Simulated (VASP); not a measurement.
Write the native input for VASP 6.6.1 that does the following.

```yaml
Task: relaxation of shape and atoms at fixed volume
Functional: PBE
Dispersion: D3(BJ)
Potentials_or_basis: VASP PAW PBE potentials, release 64 (Mo_sv, S)
Cutoff: 600 eV
k_mesh: 12 × 12 × 4
Occupations: gaussian, width 0.02 eV
Spin: no spin polarisation
Dipole_correction: no
Further_INCAR_settings: ALGO = Normal; EDIFF = 1e-07; IBRION = 2; EDIFFG = -0.01; NSW = 50; ISIF = 4
```

The structure of MoS2 lies in POSCAR:

```
MoS2
1.0
    3.1914844789      0.0000000000      0.0000000000
   -1.5957422394      2.7639066345      0.0000000000
    0.0000000000      0.0000000000     12.4776700673
Mo S
2 4
Direct
    0.3333333333      0.6666666667      0.2500000000
    0.6666666667      0.3333333333      0.7500000000
    0.3333333333      0.6666666667      0.6233982632
    0.6666666667      0.3333333333      0.1233982632
    0.3333333333      0.6666666667      0.8766017368
    0.6666666667      0.3333333333      0.3766017368
```

One way to write it, as run:

INCAR

```
SYSTEM = MoS2
  PREC = Accurate
  ENCUT = 600
  EDIFF = 1E-7
  ISMEAR = 0
  SIGMA = 0.02
  LREAL = .False.
  LASPH = .True.
  NELM = 80
  ALGO = Normal
  ISIF = 4
  LWAVE = .False.
  LCHARG = .False.
  GGA = PE
  IVDW = 12
  IBRION = 2
  NSW = 50
  EDIFFG = -0.01
```

KPOINTS

```
Automatic mesh
0
Gamma
  12 12 4
  0 0 0
```

Potentials or basis: VASP PAW PBE potentials, release 64 (Mo_sv, S).

Command:

```bash
$ cat potpaw_PBE.64/Mo_sv/POTCAR potpaw_PBE.64/S/POTCAR > POTCAR
$ mpirun -np 1 vasp_std > vasp.out
```

Results of the run:

| Property | Result |
| --- | --- |
| Energy gained by relaxing | 5.6 meV/atom |
| Ionic steps | 5 |
| Pressure after relaxing | -1.9 GPa |
| Largest force after relaxing | 0.008 eV/Å |
| Band gap on the k mesh | 1.04 eV (least direct gap 1.67 eV) |
| Dispersion energy per atom | -0.412 eV |

Wall time 17 min on 1 thread of AMD EPYC (Zen 4), with other jobs on the host, peak memory 0.38 GiB.
